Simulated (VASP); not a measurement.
A run of VASP 6.6.1:

The input INCAR:

```
PREC = Accurate
ENCUT = 600
EDIFF = 1E-6
ISMEAR = 0
SIGMA = 0.1
LREAL = F
LASPH = T
NELM = 120
ALGO = Normal
ISIF = 2
LWAVE = F
LCHARG = F
GGA = CA
NBANDS = 46
GGA_COMPAT = F
```

KPOINTS

```
Automatic mesh
0
Gamma
  6 6 4
```

File POSCAR:

```
Ga2AsN
1.0
   -2.5382500000      2.5382500000      0.0000000000
   -2.5382500000     -5.0765000000      2.5382500000
    2.5382500000      2.5382500000      5.0765000000
Ga N As
4 2 2
Direct
    0.0000000000      0.0000000000      0.0000000000
    0.7500000000      0.5000000000      0.2500000000
    0.5000000000      0.0000000000      0.5000000000
    0.2500000000      0.5000000000      0.7500000000
    0.1875000000      0.3750000000      0.0625000000
    0.9375000000      0.8750000000      0.3125000000
    0.6875000000      0.3750000000      0.5625000000
    0.4375000000      0.8750000000      0.8125000000
```

Potentials or basis: VASP PAW LDA potentials, release 64 (Ga_d, N, As).

Run with:

```sh
$ cat potpaw_LDA.64/Ga_d/POTCAR potpaw_LDA.64/N/POTCAR potpaw_LDA.64/As/POTCAR > POTCAR
$ mpirun -np 1 vasp_std > vasp.out
```

Hardware: 1 thread of Oxide Virtual Turin-like Processor, on a shared host.

Task: Estimate the wall time of this run.

Result: Run time: 11 min on 1 thread of Oxide Virtual Turin-like Processor, on a shared host, peak memory 0.38 GiB. Counts: scf iterations 16, k points 47.
